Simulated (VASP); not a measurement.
A run of VASP 6.6.1 is set up as follows.

File INCAR:

```
SYSTEM = Cr
PREC     = Accurate       ! precision mode
ENCUT    = 500            ! plane-wave cutoff, eV
EDIFF    = 1E-7           ! SCF threshold, eV
ISMEAR   = 0              ! smearing method
SIGMA    = 0.1            ! smearing width, eV
LREAL    = .FALSE.        ! projectors in reciprocal space
LASPH    = .TRUE.         ! aspherical terms in the spheres
NELM     = 120            ! most SCF steps
ALGO     = Normal         ! electronic algorithm
ISIF     = 3              ! what is computed and relaxed
LWAVE    = .FALSE.        ! write WAVECAR
LCHARG   = .FALSE.        ! write CHGCAR
GGA      = PE             ! functional
IBRION   = 2              ! ionic algorithm
NSW      = 100            ! ionic steps
EDIFFG   = -0.002         ! ionic threshold
GGA_COMPAT= .FALSE.      
NELMIN   = 4
```

KPOINTS

```
regular mesh
0
G
  20 20 20
  0 0 0
```

The input POSCAR:

```
Cr
1.0
   -1.4244740865      1.4244740865      1.4244740865
    1.4244740865     -1.4244740865      1.4244740865
    1.4244740865      1.4244740865     -1.4244740865
Cr
1
Direct
    0.0000000000      0.0000000000      0.0000000000
```

Potentials or basis: VASP PAW PBE potentials, release 64 (Cr_pv).

Command:

```console
$ cat potpaw_PBE.64/Cr_pv/POTCAR > POTCAR
$ mpirun -np 1 vasp_std > vasp.out
```

Task: What does it give for the relaxed volume?

Result: 11.52 Å³/atom.

Task: Predict the relaxed cell.

Result: a = 2.464 Å, b = 2.464 Å, c = 2.464 Å, α = 109.47°, β = 109.47°, γ = 109.47°.

Final structure:
```yaml
crystal:
  lattice:
    - [-1.42273, 1.42273, 1.42273]
    - [1.42273, -1.42273, 1.42273]
    - [1.42273, 1.42273, -1.42273]
  atoms:
    - { symbol: Cr, position: [0.00000, 0.00000, 0.00000] }
```

Caveat: the run has no spin polarisation. Spin polarisation is off, so any magnetic state and its effect on volume and gap are missing.

The PBE cell relaxation behind this needed 48 s of wall time on one MPI rank of Intel Xeon (Emerald Rapids). The host was shared with other jobs.
